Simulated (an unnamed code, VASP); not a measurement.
## CsSnBr3 in VASP and in the unnamed code

```
Cs Sn Br
1.0
     5.79560    0.00000    0.00000
     0.00000    5.79560    0.00000
     0.00000    0.00000    5.79560
Cs Sn Br
1 1 3
Direct
  0.00000 0.00000 0.00000
  0.50000 0.50000 0.50000
  0.50000 0.00000 0.50000
  0.50000 0.50000 0.00000
  0.00000 0.50000 0.50000
```

Alike in both runs: task relaxation of the atoms; functional PBE; k mesh 6 × 6 × 6; no spin polarisation.

```csv
,VASP,unnamed code
version,VASP 6.6.1,unnamed code
potentials or method,"VASP PAW PBE potentials, release 64 (Cs_sv, Sn_d, Br)","scalar-relativistic, plane waves, PAW"
plane-wave cutoff (eV),450,420
occupations,"gaussian, width 0.01 eV",fixed
valence electrons in the cell,44,44
```

```csv
,VASP,unnamed code,unnamed code less VASP
"gap on the k mesh at the Fermi level, each at its own relaxed structure (eV)",0.38,0.38,+0.001
```

The unnamed code's warnings: stress scf threshold loose.

Neither program's run includes spin-orbit coupling. Noted on VASP's run: the relaxation stopped at its first step, so nothing moved.

Run times:

- unnamed code: 4.4 s of wall time on 4 threads of an Intel Xeon Platinum 8259CL (Skylake/Cascade Lake), started by `dft run input.yaml --threads 4 --pin off --max-ram 16384MiB --backend cpu --events-out ev --progress --plain --runs-dir out`.

Each time is that of a single run on a host shared with other jobs, which can slow it. The unnamed code's time covers its whole relaxation. The unnamed code was a development build.
